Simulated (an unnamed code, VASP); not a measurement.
**One calculation of Cu2H3, two programs**

INCAR

```
SYSTEM = Cu2H3
ALGO = Normal
EDIFF = 1E-7
EDIFFG = -0.04
ENCUT = 600
GGA = PE
IBRION = 2
ISIF = 3
ISMEAR = 0
LASPH = .True.
LCHARG = .False.
LREAL = .False.
LWAVE = .False.
NELM = 80
NSW = 90
PREC = Accurate
SIGMA = 0.1
```

Contents of KPOINTS:

```
k-points
0
Gamma
  6 6 4
  0 0 0
```

Contents of POSCAR:

```
Cu2H3
1.0
    3.4928258500      0.0000000000      0.0000000000
    0.0000000000      3.4928258500      0.0000000000
    0.0000000000      0.0000000000      4.7428259200
Cu H
2 3
Direct
    0.5000000000      0.0000000000      0.0000000000
    0.0000000000      0.5000000000      0.0000000000
    0.5000000000      0.0000000000      0.5000000000
    0.0000000000      0.5000000000      0.5000000000
    0.0000000000      0.0000000000      0.0000000000
```

Input for the unnamed code:

```yaml
crystal:
  lattice:
    - [3.49282585, 0.0, 0.0]
    - [0.0, 3.49282585, 0.0]
    - [0.0, 0.0, 4.74282592]
  atoms:
    - { symbol: Cu, position: [0.5, 0.0, 0.0] }
    - { symbol: Cu, position: [0.0, 0.5, 0.0] }
    - { symbol: H, position: [0.5, 0.0, 0.5] }
    - { symbol: H, position: [0.0, 0.5, 0.5] }
    - { symbol: H, position: [0.0, 0.0, 0.0] }
basis:
  ecutwfc: 420
kpoints:
  mp_grid: { grid: [6, 6, 4] }
hamiltonian:
  xc: pbe
scf:
  occupations: { method: gaussian, width: 0.1 }
  lower_state_search: "off"
output:
  forces: true
  stress: true
  eigenvalues: true
relax:
  adjacent_minimum: "off"
  f_tol: 0.04
  max_steps: 70
  cell: { stress_tol: 0.4 }
```

Alike in both runs: task relaxation of cell and atoms; functional PBE; k mesh 6 × 6 × 4; occupations gaussian, width 0.1 eV; no spin polarisation.

```csv
,VASP,unnamed code
version,VASP 6.6.1,unnamed code
potentials or method,"VASP PAW PBE potentials, release 64 (Cu, H), cutoff 600 eV","scalar-relativistic, plane waves, PAW"
valence electrons in the cell,25,41
```

VASP gave:

- gap on the k mesh at the Fermi level, each at its own relaxed structure (eV): none
- relaxed volume (Å³/atom): 8.72
- relaxed cell length with the largest relative difference (Å): 3.163

Q: Which values does the unnamed code return?

A: gap on the k mesh at the Fermi level, each at its own relaxed structure (eV): none; relaxed volume (Å³/atom): 8.69; relaxed cell length with the largest relative difference (Å): 3.158.

A gap of «none» marks a metal or a gap that the smearing closes. VASP's potentials hold 25 valence electrons a cell and the unnamed code's 41, so a difference there can come from the potentials and not from the codes.

Noted on VASP's run: the volume moved by over 15 %.

How long it took:

|  | unnamed code | VASP |
| --- | --- | --- |
| wall time | 32 s | not given |
| run on | 1 thread | 1 core |
| processor | Arm Neoverse V1 | AMD EPYC 7R43 (Zen 3) |
| launch command | `dft run input.yaml --threads 1 --pin off --max-ram 2048MiB --backend cpu --events-out ev --progress --plain --runs-dir out` | `mpirun -np 1 vasp_std > vasp.out` |

Each run was timed once on a host shared with other jobs, which can slow it. The unnamed code's time covers its whole relaxation, of 11 steps. The unnamed code was a development build.
